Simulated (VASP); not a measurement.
# TiN (Fm-3m) in VASP: single point with LDA

Aim: the single point of TiN with LDA.

Program: VASP 6.6.1. These are calculated values, not measurements. Logs are shortened: lines on timing, memory, paths and dates and some standing lists are left out, and cuts for length are marked.

## 1. The cell of the first run

The structure is cubic, space group Fm-3m (No. 225). The conventional cell has a = 4.172 Å, b = 4.172 Å, c = 4.172 Å, α = 90.00°, β = 90.00°, γ = 90.00°. Ti (site symmetry m-3m) has 6 N at 2.09 Å within 2.8 Å. N (site symmetry m-3m) has 6 Ti at 2.09 Å within 2.8 Å.

## 2. Single point, LDA

The input, INCAR:

```
PREC = Accurate ; ENCUT = 600
EDIFF = 1E-6 ; ISMEAR = 0
SIGMA = 0.1 ; LREAL = False
LASPH = True ; NELM = 120
ALGO = Normal ; ISIF = 2
LWAVE = False ; LCHARG = False
GGA = CA ; NBANDS = 16
GGA_COMPAT = False
```

The input, KPOINTS:

```
Automatic mesh
0
Gamma
  18 18 18
```

The input, POSCAR:

```
TiN
1.0
    0.0000000000      2.0858878494      2.0858878494
    2.0858878494      0.0000000000      2.0858878494
    2.0858878494      2.0858878494      0.0000000000
Ti N
1 1
Direct
    0.0000000000      0.0000000000      0.0000000000
    0.5000000000      0.5000000000      0.5000000000
```

Potentials or basis: VASP PAW LDA potentials, release 64 (Ti_sv, N).

Launch:

```sh
cat potpaw_LDA.64/Ti_sv/POTCAR potpaw_LDA.64/N/POTCAR > POTCAR
mpirun -np 1 vasp_std > vasp.out
```

OUTCAR:

```text
PREC = Accurate
   ENCUT = 600
   EDIFF = 1E-6
   ISMEAR = 0
   LREAL = False
   LASPH = True
   NELM = 120
   ISIF = 2
   GGA = CA

 ion  position               nearest neighbor table
   1  0.000  0.000  0.000-   2 2.09   2 2.09   2 2.09   2 2.09   2 2.09   2 2.09
   2  0.500  0.500  0.500-   1 2.09   1 2.09   1 2.09   1 2.09   1 2.09   1 2.09

  LATTYP: Found a face centered cubic cell.
 ALAT       =     4.1717756988

  Lattice vectors:

 A1 = (   0.0000000000,   2.0858878494,   2.0858878494)
 A2 = (   2.0858878494,   0.0000000000,   2.0858878494)
 A3 = (   2.0858878494,   2.0858878494,   0.0000000000)

Analysis of symmetry for initial positions (statically):
=====================================================================
 Subroutine PRICEL returns:
 Original cell was already a primitive cell.

 Routine SETGRP: Setting up the symmetry group for a
 face centered cubic supercell.

 Subroutine GETGRP returns: Found 48 space group operations
 (whereof 48 operations were pure point group operations)
 out of a pool of 48 trial point group operations.

The static configuration has the point symmetry O_h .

Analysis of symmetry for dynamics (positions and initial velocities):
=====================================================================
 Subroutine PRICEL returns:
 Original cell was already a primitive cell.

 Routine SETGRP: Setting up the symmetry group for a
 face centered cubic supercell.

 Subroutine GETGRP returns: Found 48 space group operations
 (whereof 48 operations were pure point group operations)
 out of a pool of 48 trial point group operations.

The dynamic configuration has the point symmetry O_h .

 Subroutine INISYM returns: Found 48 space group operations
 (whereof 48 operations are pure point group operations),
 and found     1 'primitive' translations

----------------------------------------------------------------------------------------

                                     Primitive cell

  volume of cell :      18.1511

  direct lattice vectors                    reciprocal lattice vectors
     0.000000000  2.085887849  2.085887849    -0.239706080  0.239706080  0.239706080
     2.085887849  0.000000000  2.085887849     0.239706080 -0.239706080  0.239706080
     2.085887849  2.085887849  0.000000000     0.239706080  0.239706080 -0.239706080

  length of vectors
     2.949890886  2.949890886  2.949890886     0.415183110  0.415183110  0.415183110

  position of ions in fractional coordinates (direct lattice)
     0.000000000  0.000000000  0.000000000
     0.500000000  0.500000000  0.500000000

  ion indices of the primitive-cell ions
   primitive index   ion index
                 1           1
                 2           2

----------------------------------------------------------------------------------------

 KPOINTS: Automatic mesh

Automatic generation of k-mesh.
 Grid dimensions read from file:
 generate k-points for:   18   18   18

 Generating k-lattice:

  Cartesian coordinates                     Fractional coordinates (reciprocal lattice)
    -0.013317004  0.013317004  0.013317004     0.055555556  0.000000000  0.000000000
     0.013317004 -0.013317004  0.013317004     0.000000000  0.055555556  0.000000000
     0.013317004  0.013317004 -0.013317004     0.000000000  0.000000000  0.055555556

  Length of vectors
     0.023065728  0.023065728  0.023065728

  Shift w.r.t. Gamma in fractional coordinates (k-lattice)
     0.000000000  0.000000000  0.000000000

 Subroutine IBZKPT returns following result:
 ===========================================

 Found    195 irreducible k-points:

 Following reciprocal coordinates:
            Coordinates               Weight
  0.000000  0.000000  0.000000      1.000000
  0.055556  0.000000  0.000000      8.000000
  0.111111  0.000000  0.000000      8.000000
  0.166667  0.000000  0.000000      8.000000
  0.222222  0.000000  0.000000      8.000000
  0.277778  0.000000  0.000000      8.000000
[... 16 lines left out ...]
 -0.277778  0.055556  0.000000     24.000000
 -0.222222  0.055556  0.000000     24.000000
 [... further k-points ...]
   k-points           NKPTS =    195   k-points in BZ     NKDIM =    195   number of bands    NBANDS=     16
   number of dos      NEDOS =    301   number of ions     NIONS =      2
   total plane-waves  NPLWV =  13824
   dimension x,y,z NGX =    24 NGY =   24 NGZ =   24
   dimension x,y,z NGXF=    48 NGYF=   48 NGZF=   48
   ions per type =               1   1
   NGX,Y,Z   is equivalent  to a cutoff of  13.53, 13.53, 13.53 a.u.
   NGXF,Y,Z  is equivalent  to a cutoff of  27.05, 27.05, 27.05 a.u.
 SYSTEM =  unknown system
   PREC   = accura    normal or accurate (medium, high low for compatibility)
   ISTART =      0    job   : 0-new  1-cont  2-samecut
   ICHARG =      2    charge: 1-file 2-atom 10-const
   ISPIN  =      1    spin polarized calculation?
   LNONCOLLINEAR =      F non collinear calculations
   LSORBIT =      F    spin-orbit coupling
   LASPH  =      T    aspherical Exc in radial PAW
   ENCUT  =  600.0 eV  44.10 Ry    6.64 a.u.   5.89  5.89  5.89*2*pi/ulx,y,z
   NELM   =    120;   NELMIN=  2; NELMDL= -5     # of ELM steps
   EDIFF  = 0.1E-05   stopping-criterion for ELM
   LREAL  =      F    real-space projection
[... 7 lines left out ...]
   TEBEG  =    0.0;   TEEND  =   0.0 temperature during run
   PSTRESS=    0.0 pullay stress
   NELECT =      17.0000    total number of electrons
   NUPDOWN=      -1.0000    fix difference up-down
   EMIN   =  10.00;   EMAX   =-10.00  energy-range for DOS
   EFERMI =   0.00;   METHOD = LEGACY
   ISMEAR =     0;   SIGMA  =   0.10  broadening in eV -4-tet -1-fermi 0-gaus
   EFERMI_NEDOS =   21; number of points for ismear=-14 and -15
   IALGO  =     38    algorithm
   IMIX   =      4    mixing-type and parameters
     AMIX     =   0.40;   BMIX     =  1.00
     AMIX_MAG =   1.60;   BMIX_MAG =  1.00
  volume/ion in A,a.u.               =       9.08        61.24
  Fermi-wavevector in a.u.,A,eV,Ry     =   1.601733  3.026837 34.906418  2.565549
  Thomas-Fermi vector in A             =   2.698665
   LORBIT       =      0    0 simple, 1 ext, 2 COOP (PROOUT), +10 PAW based schemes
   GGA     = CA    functional components
   LHFCALC =     F    Hartree Fock is set to
   AEXX    =    0.0000 exact exchange contribution
   IVDW    =     0    specifies the selected vdW correction
   LEPSILON=     F    determine dielectric tensor
   LRPA    =     F    only Hartree local field effects (RPA)
 non-spin polarized calculation
 Gauss-broadening in eV      SIGMA  =   0.10
  energy-cutoff  :      600.00
  volume of cell :       18.15
 maximum number of plane-waves:       620
   NGX = 11   NGY = 11   NGZ = 11

 number of electron      16.9999996 magnetization

 Free energy of the ion-electron system (eV)
  ---------------------------------------------------
  ext. energy  EPLUGINS =         0.00000000
  ---------------------------------------------------
  free energy    TOTEN  =       -21.67364308 eV

  energy without entropy =      -21.66979330  energy(sigma->0) =      -21.67171819

 E-fermi :  11.8595     XC(G=0): -13.6469

 val. band max:       11.8242337644   @ k =   0.5000   0.2222   0.0000
 cond. band min:      11.8667002038   @ k =   0.1111   0.0556   0.0000
 fundamental gap:      0.0424664393
 Fermi energy:        11.8594970830

 k-point     1 :       0.0000    0.0000    0.0000
  band No.  band energies     occupation
      1     -45.2075      2.00000
      2     -21.5230      2.00000
      3     -21.5230      2.00000
      4     -21.5230      2.00000
      5      -5.2663      2.00000
      6       9.8057      2.00000
[... 8 lines left out ...]
     15      25.1971      0.00000
     16      32.3462      0.00000

 k-point     2 :       0.0556    0.0000    0.0000
  band No.  band energies     occupation
      1     -45.2036      2.00000
      2     -21.5487      2.00000
      3     -21.5251      2.00000
      4     -21.5251      2.00000
      5      -5.1992      2.00000
      6       9.4173      2.00000
[... 8 lines left out ...]
     15      25.2678      0.00000
     16      32.2393      0.00000

 k-point     3 :       0.1111    0.0000    0.0000
  band No.  band energies     occupation
      1     -45.1926      2.00000
      2     -21.6221      2.00000
      3     -21.5309      2.00000
      4     -21.5309      2.00000
      5      -5.0032      2.00000
      6       8.6033      2.00000
[... 8 lines left out ...]
     15      25.4050      0.00000
     16      31.9544      0.00000

 k-point     4 :       0.1667    0.0000    0.0000
  band No.  band energies     occupation
      1     -45.1756      2.00000
      2     -21.7330      2.00000
      3     -21.5399      2.00000
      4     -21.5399      2.00000
      5      -4.6937      2.00000
      6       7.6462      2.00000
[... 8 lines left out ...]
     15      25.4374      0.00000
     16      31.3640      0.00000

 k-point     5 :       0.2222    0.0000    0.0000
  band No.  band energies     occupation
      1     -45.1547      2.00000
      2     -21.8663      2.00000
      3     -21.5508      2.00000
      4     -21.5508      2.00000
      5      -4.2949      2.00000
      6       6.6571      2.00000
[... 8 lines left out ...]
     15      25.3006      0.00000
     16      30.4911      0.00000

 k-point     6 :       0.2778    0.0000    0.0000
  band No.  band energies     occupation
      1     -45.1323      2.00000
      2     -22.0053      2.00000
      3     -21.5625      2.00000
      4     -21.5625      2.00000
      5      -3.8392      2.00000
      6       5.7050      2.00000
[... 8 lines left out ...]
     15      25.1982      0.00000
     16      29.4652      0.00000
[... 267 lines left out ...]
 k-point    21 :      -0.3889    0.0556    0.0000
  band No.  band energies     occupation
      1     -45.0876      2.00000
      2     -22.2546      2.00000
      3     -21.6081      2.00000
      4     -21.5810      2.00000
      5      -2.8352      2.00000
      6       4.0007      2.00000
[... 8 lines left out ...]
     15      25.7967      0.00000
     16      27.1763      0.00000

 k-point    22 :      -0.3333    0.0556    0.0000
  band No.  band energies     occupation
      1     -45.1029      2.00000
      2     -22.1654      2.00000
      3     -21.6031      2.00000
      4     -21.5694      2.00000
      5      -3.2158      2.00000
      6       4.6021      2.00000
[... 8 lines left out ...]
     15      25.4254      0.00000
     16      27.8137      0.00000

 k-point    23 :      -0.2778    0.0556    0.0000
  band No.  band energies     occupation
      1     -45.1227      2.00000
      2     -22.0476      2.00000
      3     -21.5941      2.00000
      4     -21.5567      2.00000
      5      -3.6625      2.00000
      6       5.3720      2.00000
[... 8 lines left out ...]
     15      25.1998      0.00000
     16      28.6269      0.00000

 k-point    24 :      -0.2222    0.0556    0.0000
  band No.  band energies     occupation
      1     -45.1447      2.00000
      2     -21.9144      2.00000
      3     -21.5819      2.00000
      4     -21.5444      2.00000
      5      -4.1142      2.00000
      6       6.2449      2.00000
[... 8 lines left out ...]
     15      25.2545      0.00000
     16      29.5013      0.00000

 [... further k-points ...]

------------------------ aborting loop because EDIFF is reached ----------------------------------------

  FORCE on cell =-STRESS in cart. coord.  units (eV):
  Direction    XX          YY          ZZ          XY          YZ          ZX
  --------------------------------------------------------------------------------------
  -------------------------------------------------------------------------------------
  Total        0.1087582      0.1087582      0.1087582      0.0000000      0.0000000      0.0000000
  in kB        9.5999702      9.5999702      9.5999702      0.0000000      0.0000000      0.0000000
  external PRESSURE =       9.5999702 kB  Pullay stress =       0.0000000 kB

 VOLUME and BASIS-vectors are now :
 -----------------------------------------------------------------------------
  energy-cutoff  :      600.00
  volume of cell :       18.15
      direct lattice vectors                 reciprocal lattice vectors
     0.000000000  2.085887849  2.085887849    -0.239706080  0.239706080  0.239706080
     2.085887849  0.000000000  2.085887849     0.239706080 -0.239706080  0.239706080
     2.085887849  2.085887849  0.000000000     0.239706080  0.239706080 -0.239706080

 POSITION                                       TOTAL-FORCE (eV/Angst)
 -----------------------------------------------------------------------------------
      0.00000      0.00000      0.00000        -0.000000      0.000000      0.000000
      2.08589      2.08589      2.08589         0.000000     -0.000000     -0.000000
 -----------------------------------------------------------------------------------
    total drift:                                0.000000     -0.000000     -0.000000

  FREE ENERGIE OF THE ION-ELECTRON SYSTEM (eV)
  ---------------------------------------------------
  free  energy   TOTEN  =       -21.6736430758 eV

  energy  without entropy=      -21.6697933013  energy(sigma->0) =      -21.67171819
```

Run time: 38 s. Hardware: 1 thread of Intel Xeon (Emerald Rapids), shared host; peak memory 0.18 GiB.

Results:

```
Free energy            : -21.6736 eV
Pressure               : 1.0 GPa
Band gap on the k mesh : zero (an odd number of electrons rules out a gap without spin polarisation)
```

Caveat: an odd number of electrons without spin polarisation forces a metal; a magnetic or distorted state may lie lower.

The gap in the log of VASP goes by the Fermi energy; the results here count the filled bands.